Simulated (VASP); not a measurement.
Crystal: ZnCd3S4.

```xyz
8
Lattice="4.0963 0.0000 0.0000 0.0000 4.1091 5.8154 0.0000 -4.1091 5.8154" Properties=species:S:1:pos:R:3 pbc="T T T"
Zn    0.0000    0.0000    5.8166
Cd    0.0000    0.0000    0.0179
Cd    2.0482    2.0344    2.9079
Cd    2.0482   -2.0344    2.9079
S     2.0482    0.0000    4.5000
S     0.0000    1.9499    7.1920
S     0.0000   -1.9499    7.1920
S     2.0482    0.0000   10.1738
```

Base run:

* Program: VASP 6.6.1
* Functional: PBE
* Potentials or basis: VASP PAW PBE potentials, release 64 (Zn, Cd, S)
* Cutoff: 500 eV
* k mesh: 8 × 4 × 4, shifted
* Occupations: gaussian, width 0.02 eV
* Spin: no spin polarisation

Its results: band gap on the k mesh 1.75 eV; pressure 0.3 GPa; largest force 0.023 eV/Å.

Problem. The run is repeated on the same cell with these changes: k mesh from 8 × 4 × 4, shifted to 8 × 4 × 4, through Γ. What comes out?

Solution. Band gap on the k mesh 1.14 eV; pressure 0.3 GPa; largest force 0.023 eV/Å.

Caveats: a shifted mesh leaves out Γ, where band edges can lie (at least some runs).

A k mesh can miss the band edges.

Of two timed runs behind this (PBE single point; inputs of 8 atoms), the shorter needed 4.5 min of wall time and the longer 6.3 min, on one MPI rank of virtual AMD Turin. Launch command: `mpirun -np 1 vasp_std > vasp.out`. The hosts were shared, so the times are rough.
